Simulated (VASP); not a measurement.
# LuF: single point with r2SCAN

The system is LuF.

```xyz
2
Lattice="3.2252 0.0000 0.0000 0.0000 3.2252 0.0000 0.0000 0.0000 3.2252" Properties=species:S:1:pos:R:3 pbc="T T T"
F     0.0000    0.0000    0.0000
Lu    1.6126    1.6126    1.6126
```

```yaml
Program: VASP 6.6.1
Task: single point
Functional: r2SCAN
Potentials_or_basis: VASP PAW PBE potentials, release 64 (F, Lu)
Cutoff: 660 eV
k_mesh: 10 × 10 × 10
Occupations: fermi-dirac, width 0.1 eV
Spin: no spin polarisation
Dipole_correction: no
Further_INCAR_settings: ALGO = Normal; EDIFF = 1e-06; NBANDS = 23
```

The pressure is 0.2 GPa and the band gap on the k mesh is zero (bands 16 and 17 overlap by 3.50 eV).

Levels at points of the mesh, in eV from the Fermi level:
```
           k point  band 12  band 13  band 14  band 15  band 16  band 17  band 18  band 19  band 20  band 21
(0.00, 0.00, 0.00)    -6.10    -6.00    -6.00    -6.00    -3.74    -1.35    -1.35     5.53     5.53     5.53
(0.50, 0.00, 0.00)    -6.12    -6.12    -6.05    -6.05    -0.53    -0.14     2.55     3.98     3.98     5.90
(0.50, 0.50, 0.00)    -6.09    -6.07    -6.04    -5.99    -1.15    -0.04     3.28     3.28     6.04     6.04
(0.50, 0.50, 0.50)    -6.14    -6.08    -6.08    -6.08     2.16     2.16     2.16     6.37     6.37     6.37
```

It took 3.7 min on 1 thread of Intel Xeon 8481C, with other jobs on the host, peak memory 0.22 GiB.

Caveat: the PAW data sets were made with another functional, which shifts forces and pressure a little; spin-orbit coupling is left out, which moves the levels of the heavy elements.
